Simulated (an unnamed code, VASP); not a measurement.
## Li2O: VASP beside the unnamed code

Contents of INCAR:

```
SYSTEM = Li2O
PREC = Accurate
ENCUT = 750
EDIFF = 1E-6
ISMEAR = 0
SIGMA = 0.05
LREAL = .FALSE.
LASPH = .TRUE.
NELM = 120
ALGO = Normal
ISIF = 2
LWAVE = .FALSE.
LCHARG = .FALSE.
NBANDS = 13
GGA_COMPAT = .FALSE.
```

KPOINTS

```
regular mesh
0
G
  10 10 10
  0 0 0
```

POSCAR

```
Li2O
1.0
    0.0000000000      2.3029128018      2.3029128018
    2.3029128018      0.0000000000      2.3029128018
    2.3029128018      2.3029128018      0.0000000000
Li O
2 1
Direct
    0.2656226063      0.2343773937      0.2343773937
    0.7656226063      0.7343773937      0.7343773937
   -0.0135534580      0.0135534580      0.0135534580
```

Input for the unnamed code:

```yaml
crystal:
  lattice:
    - [0.0, 2.3029128018, 2.3029128018]
    - [2.3029128018, 0.0, 2.3029128018]
    - [2.3029128018, 2.3029128018, 0.0]
  atoms:
    - { symbol: Li, position: [0.2656226063, 0.2343773937, 0.2343773937] }
    - { symbol: Li, position: [0.7656226063, 0.7343773937, 0.7343773937] }
    - { symbol: O, position: [-0.013553458, 0.013553458, 0.013553458] }
basis:
  ecutwfc: 520.0
kpoints:
  mp_grid: { grid: [10, 10, 10] }
hamiltonian:
  xc: lda
  pseudopotentials: { kind: paw }
scf:
  occupations: { method: gaussian, width: 0.05 }
output:
  forces: true
  stress: true
  eigenvalues: true
```

Change from the starting cell: mode 4 frozen in at -0.070 Å, equal normal strain along x, y and z +0.0250.

Alike in both runs: task single point; functional LDA; k mesh 10 × 10 × 10; occupations gaussian, width 0.05 eV; no spin polarisation.

```csv
,VASP,unnamed code
version,VASP 6.6.1,unnamed code
potentials or method,"VASP PAW LDA potentials, release 64 (Li_sv, O), cutoff 750 eV","scalar-relativistic, plane waves, PAW"
valence electrons in the cell,12,12
```

|  | VASP | unnamed code | unnamed code less VASP |
| --- | --- | --- | --- |
| gap on the k mesh at the Fermi level (eV) | 4.77 | 4.77 | +0.008 |
| least direct gap on the mesh (eV) | 5.27 | 5.26 | -0.004 |
| pressure (GPa) | -5.4 | -5.1 | +0.29 |
| traceless stress, the component that is largest in VASP (GPa) | -0.43 | -0.42 | +0.014 |
| rms of the force components (eV/Å) | 0.260 | 0.257 | -0.0029 |

LDA's correlation is that of Perdew and Zunger in VASP and of Perdew and Wang (1992) in the unnamed code. Atom by atom the forces differ by 0.003 eV/Å (rms over components).

Run times:

- unnamed code: 5 s of wall time on 1 thread of an Arm Neoverse N1, started by `dft run input.yaml --threads 1 --pin off --max-ram 2048MiB --backend cpu --events-out ev --progress --plain --runs-dir out`.

Each time is that of a single run on a shared host, so it is rough. A run may also have computed things that aren't shown. The unnamed code was a development build. These times show the scale of the cost.
